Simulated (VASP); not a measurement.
# K3RbCd2Pb2 (P1) in VASP: notebook, part 2 of 2

VASP 6.6.1.

## (3) Single point, PBE

This run uses another cell than the first one, of 39.18 Å³/atom.

INCAR

```
SYSTEM = K3RbCd2Pb2
PREC = Accurate ; ENCUT = 400
EDIFF = 1E-6 ; ISMEAR = 0
SIGMA = 0.1 ; LREAL = .False.
LASPH = .True. ; NELM = 120
ALGO = Normal ; ISIF = 2
LWAVE = .False. ; LCHARG = .True.
GGA = PE ; LELF = .True.
LVHAR = .True. ; NBANDS = 54
GGA_COMPAT = .False.
```

KPOINTS

```
Automatic mesh
0
Gamma
  3 2 3
  0 0 0
```

POSCAR

```
K3RbCd2Pb2
1.0
   -6.5130340000      0.0615300000     -0.0001850000
    0.0411360000     -4.3676130000      5.6734720000
   -0.0408220000      4.2105800000      5.5501690000
K Rb Pb Cd
3 1 2 2
Direct
    0.7198117634      0.4057894522      0.9691359074
    0.7304012198      0.9526458289      0.6620709546
    0.2913321627      0.7157236215      0.9388497846
    0.2616202568      0.0244472317      0.3153699852
    0.7510656823      0.7589928264      0.2376807623
    0.2447922782      0.2306821151      0.8298199146
    0.0121361688      0.4514804159      0.4901479120
    0.4575745418      0.5482386172      0.4972268785
```

Potentials or basis: VASP PAW PBE potentials, release 64 (K_sv, Rb_sv, Pb_d, Cd).

Started as:

```
$ cat potpaw_PBE.64/K_sv/POTCAR potpaw_PBE.64/Rb_sv/POTCAR potpaw_PBE.64/Pb_d/POTCAR potpaw_PBE.64/Cd/POTCAR > POTCAR
$ mpirun -np 1 vasp_std > vasp.out
```

OUTCAR:

```text
SYSTEM = K3RbCd2Pb2
   PREC = Accurate
   ENCUT = 400
   EDIFF = 1E-6
   ISMEAR = 0
   LREAL = .False.
   LASPH = .True.
   NELM = 120
   ISIF = 2
   GGA = PE

 ion  position               nearest neighbor table
   1  0.720  0.406  0.969-   5 3.52   3 3.56   6 3.56   8 3.63   7 3.76   6 3.86   4 4.29   4 4.76

   2  0.730  0.953  0.662-   3 3.58   5 3.58   4 3.87   5 3.89   4 4.15
   3  0.291  0.716  0.939-   1 3.56   2 3.58   6 3.58   5 3.72   8 3.74   6 3.75   4 3.85   4 4.33

   4  0.262  0.024  0.315-   6 3.32   8 3.57   5 3.84   3 3.85   2 3.87   5 3.92   7 3.94   2 4.15
                             6 4.22   7 4.26   1 4.29   3 4.33   8 4.44   1 4.76
   5  0.751  0.759  0.238-   8 2.76   7 2.99   1 3.52   2 3.58   3 3.72   4 3.84   2 3.89   4 3.92

   6  0.245  0.231  0.830-   7 2.93   8 3.09   4 3.32   1 3.56   3 3.58   3 3.75   1 3.86   4 4.22

   7  0.012  0.451  0.490-   6 2.93   8 2.98   5 2.99   8 3.69   1 3.76   4 3.94   4 4.26
   8  0.458  0.548  0.497-   5 2.76   7 2.98   6 3.09   4 3.57   1 3.63   7 3.69   3 3.74   4 4.44

  LATTYP: Found a triclinic cell.
 ALAT       =     9.4821186241
 B/A-ratio  =     0.6869060489
 C/A-ratio  =     1.1837796954
 COS(alpha) =     0.0001885328
 COS(beta)  =     0.5791898721
[... 188 lines left out ...]
  band No.  band energies     occupation
      1     -29.7282      2.00000
      2     -29.6767      2.00000
      3     -29.4552      2.00000
      4     -26.1107      2.00000
      5     -14.4849      2.00000
      6     -14.4802      2.00000
[... 559 lines left out ...]
     53       5.3463      0.00000
     54       5.7016      0.00000

------------------------ aborting loop because EDIFF is reached ----------------------------------------

  FORCE on cell =-STRESS in cart. coord.  units (eV):
  Direction    XX          YY          ZZ          XY          YZ          ZX
  --------------------------------------------------------------------------------------
  -------------------------------------------------------------------------------------
  Total        2.7085857      2.8064581      1.8068933      0.7365829      0.2211008      0.0154353
  in kB       13.8451219     14.3454034      9.2360592      3.7650940      1.1301721      0.0788985
  external PRESSURE =      12.4755282 kB  Pullay stress =       0.0000000 kB

 VOLUME and BASIS-vectors are now :
 -----------------------------------------------------------------------------
  energy-cutoff  :      400.00
  volume of cell :      313.44
      direct lattice vectors                 reciprocal lattice vectors
    -6.513034000  0.061530000 -0.000185000    -0.153552136 -0.001467305 -0.000016234
     0.041136000 -4.367613000  5.673472000    -0.001092009 -0.115327604  0.087484097
    -0.040822000  4.210580000  5.550169000     0.001111151  0.117889683  0.090747042

 POSITION                                       TOTAL-FORCE (eV/Angst)
 -----------------------------------------------------------------------------------
     -4.71103      2.35258      7.68097        -0.390488      0.425278     -0.281134
     -4.74497     -1.32814      9.07928        -0.285371     -0.200388      0.442594
     -1.90634      0.84502      9.27136         0.486715      0.245043      0.056857
     -1.71581      1.23721      1.88901         0.199769      0.164775      0.385616
     -4.87020     -2.26800      5.62515        -0.540774     -0.412521      0.003658
     -1.61873      2.50156      5.91436         0.154235     -0.961992     -0.432566
     -0.08048      0.09266      5.28186         0.287784     -0.070374      0.135324
     -2.97794     -0.27273      5.87002         0.088130      0.810178     -0.310350
 -----------------------------------------------------------------------------------
    total drift:                               -0.000098      0.001776     -0.000232

  FREE ENERGIE OF THE ION-ELECTRON SYSTEM (eV)
  ---------------------------------------------------
  free  energy   TOTEN  =       -13.3465131419 eV

  energy  without entropy=      -13.3360232650  energy(sigma->0) =      -13.34126820
```

Run time: 2.1 min. Hardware: 1 thread of Intel Xeon 8481C, shared host; peak memory 0.36 GiB.

What came out:

| Item | Value |
| --- | --- |
| Free energy | -13.3465 eV |
| Pressure | 1.2 GPa |
| Largest force | 1.066 eV/Å |

Forces in eV/Å, atoms in the order of the input:
```
K   -0.390  0.425 -0.281
K   -0.285 -0.200  0.443
K    0.487  0.245  0.057
Rb   0.200  0.165  0.386
Pb  -0.541 -0.413  0.004
Pb   0.154 -0.962 -0.433
Cd   0.288 -0.070  0.135
Cd   0.088  0.810 -0.310
```

Stress tensor (GPa, compression positive):
```
1.38 0.38 0.01
0.38 1.43 0.11
0.01 0.11 0.92
```

Caveat: the k points lie up to 0.45 Å⁻¹ apart; spin-orbit coupling is left out, which moves the levels of the heavy elements; forces of over 1 eV/Å act on the atoms, so gaps and moduli don't describe the material at rest.

## (4) Single point, PBE

This run uses another cell than the first one, of 42.18 Å³/atom.

INCAR

```
SYSTEM = K3RbCd2Pb2
PREC = Accurate ; ENCUT = 400
EDIFF = 1E-6 ; ISMEAR = 0
SIGMA = 0.1 ; LREAL = .FALSE.
LASPH = .TRUE. ; NELM = 120
ALGO = Normal ; ISIF = 2
LWAVE = .FALSE. ; LCHARG = .FALSE.
GGA = PE ; NBANDS = 54
GGA_COMPAT = .FALSE.
```

KPOINTS

```
Automatic mesh
0
G
  3 2 3
  0 0 0
```

POSCAR

```
K3RbCd2Pb2
1.0
   -6.6750250000      0.0630600000     -0.0001900000
    0.0421590000     -4.4762430000      5.8145810000
   -0.0418370000      4.3153040000      5.6882110000
K Rb Pb Cd
3 1 2 2
Direct
    0.7072736932      0.4551352572      1.0107671047
    0.7701272234      1.0115289049      0.6897143184
    0.2874702669      0.7036390256      0.9533785772
    0.2494762492      0.0220729142      0.3120771457
    0.7612066120      0.7613396701      0.2230120242
    0.2269851605      0.2514847578      0.8093726890
   -0.0049880771      0.4479086929      0.4865770058
    0.4696190795      0.5286236443      0.5354386871
```

Started as:

```
$ cat potpaw_PBE.64/K_sv/POTCAR potpaw_PBE.64/Rb_sv/POTCAR potpaw_PBE.64/Pb_d/POTCAR potpaw_PBE.64/Cd/POTCAR > POTCAR
$ mpirun -np 1 vasp_std > vasp.out
```

Run time: 2 min. Hardware: 1 thread of Intel Xeon 8481C, shared host; peak memory 0.4 GiB.

Results (log left out):

* Free energy: -13.2825 eV
* Pressure: 0.5 GPa
* Largest force: 1.500 eV/Å

Forces on the atoms (eV/Å):
```
K   -0.305  0.540 -1.366
K    0.161 -0.018 -0.019
K    0.459 -0.043  0.174
Rb  -0.025  0.114  0.195
Pb   0.012  0.362  1.252
Pb  -0.083  0.000 -0.168
Cd   0.214 -0.575  0.253
Cd  -0.434 -0.380 -0.322
```

Stress tensor (GPa, compression positive):
```
 0.06 -0.18 -0.28
-0.18  0.25 -0.41
-0.28 -0.41  1.24
```

Levels at points of the mesh, in eV from the Fermi level:
```
           k point  band 41  band 42  band 43  band 44  band 45  band 46  band 47  band 48
(0.00, 0.00, 0.00)    -0.63    -0.56    -0.41    -0.14    -0.03     0.17     0.66     1.67
(0.00, 0.50, 0.00)    -1.40    -0.86    -0.63    -0.50     0.48     1.14     1.66     2.13
```

Caveat: the k points lie up to 0.44 Å⁻¹ apart; spin-orbit coupling is left out, which moves the levels of the heavy elements; forces of over 1 eV/Å act on the atoms, so gaps and moduli don't describe the material at rest.

## (5) Summary

| cell | pressure (GPa) | largest force (eV/Å) |
| --- | --- | --- |
| a = 6.323, b = 6.951, c = 6.764 Å, angles 74.8, 89.3, 90.7°, 8 atoms, atomic positions A | 3.2 | 1.14 |
| a = 6.513, b = 7.160, c = 6.967 Å, angles 74.8, 89.3, 90.7°, 8 atoms, atomic positions B | 1.2 | 1.07 |
| a = 6.675, b = 7.338, c = 7.140 Å, angles 74.8, 89.3, 90.7°, 8 atoms, atomic positions C | 0.5 | 1.50 |

Alike in all rows: task single point; level PBE; potentials or basis VASP PAW PBE potentials, release 64 (K_sv, Rb_sv, Pb_d, Cd); no spin polarisation; k mesh 3 × 2 × 3; cutoff (eV) 400; smearing gaussian 0.1 eV.

Caveats: all runs use coarse meshes; spin-orbit coupling is left out, which moves the levels of the heavy elements; forces of over 1 eV/Å act on the atoms, so gaps and moduli don't describe the material at rest.

Absolute energies hang on the potentials; compare differences alone.
